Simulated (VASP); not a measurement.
# Si3N4 (Fd-3m) in VASP: a series of runs

Si3N4 is run at these levels: r2SCAN; tasks: single point, relaxation of cell and atoms.

All numbers are computed with VASP 6.6.1; they aren't measurements. Logs are shortened: lines on timing, memory, paths and dates and some standing lists are left out, and cuts for length are marked.

## 1. The cell of the first run

Symmetry: Fd-3m, No. 227, cubic system. Conventional cell: a = 7.729 Å, b = 7.729 Å, c = 7.729 Å, α = 90.00°, β = 90.00°, γ = 90.00°. Si (site symmetry -3m) has 6 N at 1.88 Å within 2.5 Å. Si (site symmetry -43m) has 4 N at 1.77 Å within 2.4 Å. Within 2.4 Å of N (site symmetry 3m) lie 4 Si at 1.77 to 1.88 Å.

## 2. Single point, r2SCAN

File POSCAR:

```
Si3N4
1.0
    0.0000000000      3.8646174039      3.8646174039
    3.8646174039      0.0000000000      3.8646174039
    3.8646174039      3.8646174039      0.0000000000
Si N
6 8
Direct
    0.1250000000      0.1250000000      0.6250000000
    0.1250000000      0.6250000000      0.1250000000
    0.6250000000      0.1250000000      0.1250000000
    0.1250000000      0.1250000000      0.1250000000
    0.7500000000      0.7500000000      0.7500000000
    0.5000000000      0.5000000000      0.5000000000
    0.3675733249      0.3675733249      0.3675733249
    0.3527199747      0.8824266751      0.8824266751
    0.8824266751      0.8824266751      0.3527199747
    0.8824266751      0.3527199747      0.8824266751
    0.3675733249      0.3675733249      0.8972800253
    0.3675733249      0.8972800253      0.3675733249
    0.8824266751      0.8824266751      0.8824266751
    0.8972800253      0.3675733249      0.3675733249
```

File INCAR.step1:

```
SYSTEM = Si3N4
PREC     = Accurate       ! precision mode
ENCUT    = 520            ! plane-wave cutoff, eV
ISMEAR   = 0              ! smearing method
SIGMA    = 0.1            ! smearing width, eV
LREAL    = .False.        ! projectors in reciprocal space
LASPH    = .True.         ! aspherical terms in the spheres
NELM     = 60             ! most SCF steps
NBANDS   = 45             ! bands
GGA      = PE             ! functional
ALGO     = Normal         ! electronic algorithm
EDIFF    = 1E-4           ! SCF threshold, eV
LWAVE    = .True.         ! write WAVECAR
LCHARG   = .False.        ! write CHGCAR
```

File INCAR.step2:

```
SYSTEM = Si3N4
PREC     = Accurate       ! precision mode
ENCUT    = 520            ! plane-wave cutoff, eV
EDIFF    = 1E-7           ! SCF threshold, eV
ISMEAR   = 0              ! smearing method
SIGMA    = 0.1            ! smearing width, eV
LREAL    = .False.        ! projectors in reciprocal space
LASPH    = .True.         ! aspherical terms in the spheres
NELM     = 60             ! most SCF steps
ALGO     = Normal         ! electronic algorithm
ISIF     = 2              ! what is computed and relaxed
LWAVE    = .False.        ! write WAVECAR
LCHARG   = .False.        ! write CHGCAR
METAGGA  = R2SCAN         ! meta-GGA
LMIXTAU  = .True.       
NBANDS   = 45             ! bands
ISTART   = 1
```

File KPOINTS:

```
regular mesh
0
Gamma
  4 4 4
  0 0 0
```

Potentials or basis: VASP PAW PBE potentials, release 64 (Si, N).

The run is started by

```console
$ cat potpaw_PBE.64/Si/POTCAR potpaw_PBE.64/N/POTCAR > POTCAR
$ cp INCAR.step1 INCAR
$ mpirun -np 1 vasp_std > vasp.out
$ cp INCAR.step2 INCAR
$ mpirun -np 1 vasp_std > vasp.out
```

OUTCAR:

```text
SYSTEM = Si3N4
   PREC = Accurate
   ENCUT = 520
   EDIFF = 1E-7
   ISMEAR = 0
   LREAL = .False.
   LASPH = .True.
   NELM = 60
   ISIF = 2
   METAGGA = R2SCAN
   ISTART = 1

 ion  position               nearest neighbor table
   1  0.125  0.125  0.625-   7 1.88   8 1.88  10 1.88  12 1.88  13 1.88  14 1.88   4 2.73   2 2.73
                             3 2.73   4 2.73   2 2.73   3 2.73
   2  0.125  0.625  0.125-   7 1.88   8 1.88   9 1.88  11 1.88  13 1.88  14 1.88   4 2.73   1 2.73
                             1 2.73   3 2.73   4 2.73   3 2.73
   3  0.625  0.125  0.125-   7 1.88   9 1.88  10 1.88  11 1.88  12 1.88  13 1.88   4 2.73   1 2.73
                             2 2.73   1 2.73   2 2.73   4 2.73
   4  0.125  0.125  0.125-   8 1.88   9 1.88  10 1.88  11 1.88  12 1.88  14 1.88   1 2.73   2 2.73
                             3 2.73   1 2.73   2 2.73   3 2.73
   5  0.750  0.750  0.750-   8 1.77   9 1.77  10 1.77  13 1.77
   6  0.500  0.500  0.500-  11 1.77  12 1.77  14 1.77   7 1.77
   7  0.368  0.368  0.368-   6 1.77   2 1.88   3 1.88   1 1.88
   8  0.353  0.882  0.882-   5 1.77   2 1.88   4 1.88   1 1.88
   9  0.882  0.882  0.353-   5 1.77   3 1.88   4 1.88   2 1.88
  10  0.882  0.353  0.882-   5 1.77   3 1.88   4 1.88   1 1.88
  11  0.368  0.368  0.897-   6 1.77   3 1.88   4 1.88   2 1.88
  12  0.368  0.897  0.368-   6 1.77   3 1.88   4 1.88   1 1.88
  13  0.882  0.882  0.882-   5 1.77   2 1.88   3 1.88   1 1.88
  14  0.897  0.368  0.368-   6 1.77   2 1.88   4 1.88   1 1.88

  LATTYP: Found a face centered cubic cell.
 ALAT       =     7.7292348078

  Lattice vectors:

 A1 = (   0.0000000000,   3.8646174039,   3.8646174039)
 A2 = (   3.8646174039,   0.0000000000,   3.8646174039)
 A3 = (   3.8646174039,   3.8646174039,   0.0000000000)

Analysis of symmetry for initial positions (statically):
=====================================================================
 Subroutine PRICEL returns:
 Original cell was already a primitive cell.

 Routine SETGRP: Setting up the symmetry group for a
 face centered cubic supercell.

 Subroutine GETGRP returns: Found 48 space group operations
 (whereof 24 operations were pure point group operations)
 out of a pool of 48 trial point group operations.

The static configuration has the point symmetry T_d .
 The point group associated with its full space group is O_h .

Analysis of symmetry for dynamics (positions and initial velocities):
=====================================================================
 Subroutine PRICEL returns:
 Original cell was already a primitive cell.

 Routine SETGRP: Setting up the symmetry group for a
 face centered cubic supercell.

 Subroutine GETGRP returns: Found 48 space group operations
 (whereof 24 operations were pure point group operations)
 out of a pool of 48 trial point group operations.

The dynamic configuration has the point symmetry T_d .
 The point group associated with its full space group is O_h .

 Subroutine INISYM returns: Found 48 space group operations
 (whereof 24 operations are pure point group operations),
 and found     1 'primitive' translations

----------------------------------------------------------------------------------------

                                     Primitive cell

  volume of cell :     115.4382

  direct lattice vectors                    reciprocal lattice vectors
     0.000000000  3.864617404  3.864617404    -0.129378913  0.129378913  0.129378913
     3.864617404  0.000000000  3.864617404     0.129378913 -0.129378913  0.129378913
     3.864617404  3.864617404  0.000000000     0.129378913  0.129378913 -0.129378913

  length of vectors
     5.465394346  5.465394346  5.465394346     0.224090851  0.224090851  0.224090851

  position of ions in fractional coordinates (direct lattice)
     0.125000000  0.125000000  0.625000000
     0.125000000  0.625000000  0.125000000
     0.625000000  0.125000000  0.125000000
     0.125000000  0.125000000  0.125000000
     0.750000000  0.750000000  0.750000000
     0.500000000  0.500000000  0.500000000
     0.367573325  0.367573325  0.367573325
     0.352719975  0.882426675  0.882426675
     0.882426675  0.882426675  0.352719975
     0.882426675  0.352719975  0.882426675
     0.367573325  0.367573325  0.897280025
     0.367573325  0.897280025  0.367573325
     0.882426675  0.882426675  0.882426675
[... 32 lines left out ...]
     0.032344728  0.032344728 -0.032344728     0.000000000  0.000000000  0.250000000

  Length of vectors
     0.056022713  0.056022713  0.056022713

  Shift w.r.t. Gamma in fractional coordinates (k-lattice)
     0.000000000  0.000000000  0.000000000

 Subroutine IBZKPT returns following result:
 ===========================================

 Found      8 irreducible k-points:

 Following reciprocal coordinates:
            Coordinates               Weight
  0.000000  0.000000  0.000000      1.000000
  0.250000  0.000000  0.000000      8.000000
  0.500000  0.000000  0.000000      4.000000
  0.250000  0.250000  0.000000      6.000000
  0.500000  0.250000  0.000000     24.000000
 -0.250000  0.250000  0.000000     12.000000
  0.500000  0.500000  0.000000      3.000000
 -0.250000  0.500000  0.250000      6.000000
   k-points           NKPTS =      8   k-points in BZ     NKDIM =      8   number of bands    NBANDS=     45
   number of dos      NEDOS =    301   number of ions     NIONS =     14
   total plane-waves  NPLWV =  74088
   dimension x,y,z NGX =    42 NGY =   42 NGZ =   42
   dimension x,y,z NGXF=    84 NGYF=   84 NGZF=   84
   ions per type =               6   8
   NGX,Y,Z   is equivalent  to a cutoff of  12.78, 12.78, 12.78 a.u.
   NGXF,Y,Z  is equivalent  to a cutoff of  25.55, 25.55, 25.55 a.u.
 SYSTEM =  Si3N4
   PREC   = accura    normal or accurate (medium, high low for compatibility)
   ISTART =      1    job   : 0-new  1-cont  2-samecut
   ICHARG =      0    charge: 1-file 2-atom 10-const
   ISPIN  =      1    spin polarized calculation?
   LNONCOLLINEAR =      F non collinear calculations
   LSORBIT =      F    spin-orbit coupling
   LASPH  =      T    aspherical Exc in radial PAW
   ENCUT  =  520.0 eV  38.22 Ry    6.18 a.u.  10.16 10.16 10.16*2*pi/ulx,y,z
   NELM   =     60;   NELMIN=  2; NELMDL=  0     # of ELM steps
   EDIFF  = 0.1E-06   stopping-criterion for ELM
   LREAL  =      F    real-space projection
   EDIFFG = 0.1E-05   stopping-criterion for IOM
   NSW    =      0    number of steps for IOM
   IBRION =     -1    ionic relax: 0-MD 1-quasi-New 2-CG
   NFREE  =      0    steps in history (QN), initial steepest desc. (CG)
   ISIF   =      2    stress and relaxation
   ISYM   =      2    0-nonsym 1-usesym 2-fastsym
   POTIM  = 0.5000    time-step for ionic-motion
   TEBEG  =    0.0;   TEEND  =   0.0 temperature during run
   PSTRESS=    0.0 pullay stress
   NELECT =      64.0000    total number of electrons
   NUPDOWN=      -1.0000    fix difference up-down
   EMIN   =  10.00;   EMAX   =-10.00  energy-range for DOS
   EFERMI =   0.00;   METHOD = LEGACY
   ISMEAR =     0;   SIGMA  =   0.10  broadening in eV -4-tet -1-fermi 0-gaus
   EFERMI_NEDOS =   21; number of points for ismear=-14 and -15
   IALGO  =     38    algorithm
   IMIX   =      4    mixing-type and parameters
     AMIX     =   0.40;   BMIX     =  1.00
     AMIX_MAG =   1.60;   BMIX_MAG =  1.00
  volume/ion in A,a.u.               =       8.25        55.64
  Fermi-wavevector in a.u.,A,eV,Ry     =   1.344884  2.541463 24.609052  1.808714
  Thomas-Fermi vector in A             =   2.472842
   LORBIT       =      0    0 simple, 1 ext, 2 COOP (PROOUT), +10 PAW based schemes
   METAGGA = R2SCAN    functional components
   LHFCALC =     F    Hartree Fock is set to
   AEXX    =    0.0000 exact exchange contribution
   IVDW    =     0    specifies the selected vdW correction
   LEPSILON=     F    determine dielectric tensor
   LRPA    =     F    only Hartree local field effects (RPA)
 non-spin polarized calculation
 Gauss-broadening in eV      SIGMA  =   0.10
  energy-cutoff  :      520.00
  volume of cell :      115.44
 maximum number of plane-waves:      3138
 NGX is ok and might be reduce to    42

 number of electron      64.0000005 magnetization

 Free energy of the ion-electron system (eV)
  ---------------------------------------------------
  ext. energy  EPLUGINS =         0.00000000
  ---------------------------------------------------
  free energy    TOTEN  =      -141.82534264 eV

  energy without entropy =     -141.82534264  energy(sigma->0) =     -141.82534264

 E-fermi :   9.6262     XC(G=0): -12.9497

 val. band max:        9.1588245614   @ k =   0.0000   0.0000   0.0000
 cond. band min:      13.2121993753   @ k =   0.0000   0.0000   0.0000
 fundamental gap:      4.0533748139
 Fermi energy:         9.6261986847

 k-point     1 :       0.0000    0.0000    0.0000
  band No.  band energies     occupation
      1     -10.6982      2.00000
      2      -7.3220      2.00000
      3      -6.3929      2.00000
      4      -6.3929      2.00000
      5      -6.3929      2.00000
      6      -5.3760      2.00000
[... 365 lines left out ...]
     43      20.1981      0.00000
     44      20.1981      0.00000
 [bands above 44 left out]

------------------------ aborting loop because EDIFF is reached ----------------------------------------

  FORCE on cell =-STRESS in cart. coord.  units (eV):
  Direction    XX          YY          ZZ          XY          YZ          ZX
  --------------------------------------------------------------------------------------
  -------------------------------------------------------------------------------------
  Total        0.1930207      0.1930207      0.1930207      0.0000000      0.0000000      0.0000000
  in kB        2.6789520      2.6789520      2.6789520      0.0000000      0.0000000      0.0000000
  external PRESSURE =       2.6789520 kB  Pullay stress =       0.0000000 kB

 VOLUME and BASIS-vectors are now :
 -----------------------------------------------------------------------------
  energy-cutoff  :      520.00
  volume of cell :      115.44
      direct lattice vectors                 reciprocal lattice vectors
     0.000000000  3.864617404  3.864617404    -0.129378913  0.129378913  0.129378913
     3.864617404  0.000000000  3.864617404     0.129378913 -0.129378913  0.129378913
     3.864617404  3.864617404  0.000000000     0.129378913  0.129378913 -0.129378913

 POSITION                                       TOTAL-FORCE (eV/Angst)
 -----------------------------------------------------------------------------------
      2.89846      2.89846      0.96615         0.000000      0.000000      0.000000
      2.89846      0.96615      2.89846         0.000000      0.000000      0.000000
      0.96615      2.89846      2.89846         0.000000      0.000000      0.000000
      0.96615      0.96615      0.96615         0.000000      0.000000      0.000000
      5.79693      5.79693      5.79693         0.000000      0.000000      0.000000
      3.86462      3.86462      3.86462         0.000000      0.000000      0.000000
      2.84106      2.84106      2.84106         0.012523      0.012523      0.012523
      6.82048      4.77337      4.77337        -0.012523      0.012523      0.012523
      4.77337      4.77337      6.82048         0.012523      0.012523     -0.012523
      4.77337      6.82048      4.77337         0.012523     -0.012523      0.012523
      4.88817      4.88817      2.84106        -0.012523     -0.012523      0.012523
      4.88817      2.84106      4.88817        -0.012523      0.012523     -0.012523
      6.82048      6.82048      6.82048        -0.012523     -0.012523     -0.012523
      2.84106      4.88817      4.88817         0.012523     -0.012523     -0.012523
 -----------------------------------------------------------------------------------
    total drift:                                0.000000      0.000000     -0.000000

  FREE ENERGIE OF THE ION-ELECTRON SYSTEM (eV)
  ---------------------------------------------------
  free  energy   TOTEN  =      -141.8253426403 eV

  energy  without entropy=     -141.8253426403  energy(sigma->0) =     -141.82534264
```

Run time: 98 s. Hardware: 1 thread of Intel Xeon 6975P-C (Granite Rapids), shared host; peak memory 0.28 GiB.

Results:

| Property | Result |
| --- | --- |
| Free energy | -141.8253 eV |
| Pressure | 0.3 GPa |
| Largest force | 0.022 eV/Å |
| Band gap on the k mesh | 4.05 eV |

Forces in eV/Å, atoms in the order of the input:
```
Si   0.000  0.000  0.000
Si   0.000  0.000  0.000
Si   0.000  0.000  0.000
Si   0.000  0.000  0.000
Si   0.000  0.000  0.000
Si   0.000  0.000  0.000
N    0.013  0.013  0.013
N   -0.013  0.013  0.013
N    0.013  0.013 -0.013
N    0.013 -0.013  0.013
N   -0.013 -0.013  0.013
N   -0.013  0.013 -0.013
N   -0.013 -0.013 -0.013
N    0.013 -0.013 -0.013
```

Caveat: the PAW data sets were made with another functional, which shifts forces and pressure a little.

## 3. Relaxation of cell and atoms, r2SCAN

This run uses another cell than the first one, of 8.43 Å³/atom.

File POSCAR:

```
Si3N4
1.0
    0.0000000000      3.8937180000      3.8937180000
    3.8937180000      0.0000000000      3.8937180000
    3.8937180000      3.8937180000      0.0000000000
Si N
6 8
Direct
    0.1250000000      0.1250000000      0.6250000000
    0.1250000000      0.6250000000      0.1250000000
    0.6250000000      0.1250000000      0.1250000000
    0.1250000000      0.1250000000      0.1250000000
    0.7500000000      0.7500000000      0.7500000000
    0.5000000000      0.5000000000      0.5000000000
    0.3675630000      0.3675630000      0.3675630000
    0.3526890000      0.8824370000      0.8824370000
    0.8824370000      0.8824370000      0.3526890000
    0.8824370000      0.3526890000      0.8824370000
    0.3675630000      0.3675630000      0.8973110000
    0.3675630000      0.8973110000      0.3675630000
    0.8824370000      0.8824370000      0.8824370000
    0.8973110000      0.3675630000      0.3675630000
```

File INCAR.step1:

```
SYSTEM = Si3N4
  PREC = Accurate
  ENCUT = 600
  ISMEAR = 0
  SIGMA = 0.1
  LREAL = .False.
  LASPH = .True.
  NELM = 80
  GGA = PE
  ALGO = Normal
  EDIFF = 1E-4
  LWAVE = .True.
  LCHARG = .False.
```

File INCAR.step2:

```
SYSTEM = Si3N4
  PREC = Accurate
  ENCUT = 600
  EDIFF = 1E-6
  ISMEAR = 0
  SIGMA = 0.1
  LREAL = .False.
  LASPH = .True.
  NELM = 80
  ALGO = Normal
  ISIF = 3
  LWAVE = .False.
  LCHARG = .False.
  METAGGA = R2SCAN
  LMIXTAU = .True.
  IBRION = 2
  NSW = 90
  EDIFFG = -0.04
  ISTART = 1
```

KPOINTS is that of step 2.

Potentials or basis: VASP PAW PBE potentials, release 64 (Si, N).

The run is started by

```console
$ cat potpaw_PBE.64/Si/POTCAR potpaw_PBE.64/N/POTCAR > POTCAR
$ cp INCAR.step1 INCAR
$ mpirun -np 1 vasp_std > vasp.out
$ cp INCAR.step2 INCAR
$ mpirun -np 1 vasp_std > vasp.out
```

Run time: 9.8 min. Hardware: 1 thread of Intel Xeon 6975P-C (Granite Rapids), shared host; peak memory 0.36 GiB.

Results (log left out):

```
Free energy                           : -141.8307 eV
Relaxed volume                        : 8.25 Å³/atom
Relaxed cell                          : a = 5.467 Å, b = 5.467 Å, c = 5.467 Å, α = 60.00°, β = 60.00°, γ = 60.00°
Space group after relaxing (to 0.1 Å) : Fd-3m (No. 227)
Energy gained by relaxing             : 3.7 meV/atom
Ionic steps                           : 6
Pressure after relaxing               : 0.1 GPa
Band gap on the k mesh                : 4.05 eV
```

Forces on the atoms (eV/Å):
```
Si   0.000  0.000  0.000
Si   0.000  0.000  0.000
Si   0.000  0.000  0.000
Si   0.000  0.000  0.000
Si   0.000  0.000  0.000
Si   0.000  0.000  0.000
N    0.001  0.001  0.001
N   -0.001  0.001  0.001
N    0.001  0.001 -0.001
N    0.001 -0.001  0.001
N   -0.001 -0.001  0.001
N   -0.001  0.001 -0.001
N   -0.001 -0.001 -0.001
N    0.001 -0.001 -0.001
```

Step by step:
```csv
step,energy change (eV),largest force (eV/Å),pressure (GPa),volume (Å³)
1,0.0000,0.0557,-6.59,118.07
2,0.0561,0.2784,10.25,112.24
3,-0.0514,0.0741,-0.12,115.64
4,-0.0514,0.0769,0.02,115.59
5,-0.0513,0.0809,0.12,115.51
6,-0.0518,0.0024,0.06,115.55
```

Final structure:
```cif
data_structure
_symmetry_space_group_name_H-M 'P 1'
_symmetry_Int_Tables_number 1
_cell_length_a 5.4672
_cell_length_b 5.4672
_cell_length_c 5.4672
_cell_angle_alpha 60.000
_cell_angle_beta 60.000
_cell_angle_gamma 60.000
_cell_volume 115.55
loop_
_atom_site_label
_atom_site_type_symbol
_atom_site_fract_x
_atom_site_fract_y
_atom_site_fract_z
_atom_site_occupancy
Si1 Si 0.12500 0.12500 0.62500 1
Si2 Si 0.12500 0.62500 0.12500 1
Si3 Si 0.62500 0.12500 0.12500 1
Si4 Si 0.12500 0.12500 0.12500 1
Si5 Si 0.75000 0.75000 0.75000 1
Si6 Si 0.50000 0.50000 0.50000 1
N1 N 0.36760 0.36760 0.36760 1
N2 N 0.35279 0.88240 0.88240 1
N3 N 0.88240 0.88240 0.35279 1
N4 N 0.88240 0.35279 0.88240 1
N5 N 0.36760 0.36760 0.89721 1
N6 N 0.36760 0.89721 0.36760 1
N7 N 0.88240 0.88240 0.88240 1
N8 N 0.89721 0.36760 0.36760 1
```

Levels at points of the mesh, in eV from the valence-band top:
```tsv
k point	band 28	band 29	band 30	band 31	band 32	band 33	band 34	band 35	band 36	band 37
(0.00, 0.00, 0.00)	-0.17	-0.17	0.00	0.00	0.00	4.05	4.05	4.05	5.77	7.02
(0.50, 0.00, 0.00)	-0.87	-0.47	-0.47	-0.36	-0.36	5.70	6.50	6.50	7.18	7.68
(0.50, 0.50, 0.00)	-1.72	-1.14	-1.14	-0.46	-0.46	7.45	7.45	7.76	7.76	8.74
```

Caveat: the PAW data sets were made with another functional, which shifts forces and pressure a little.
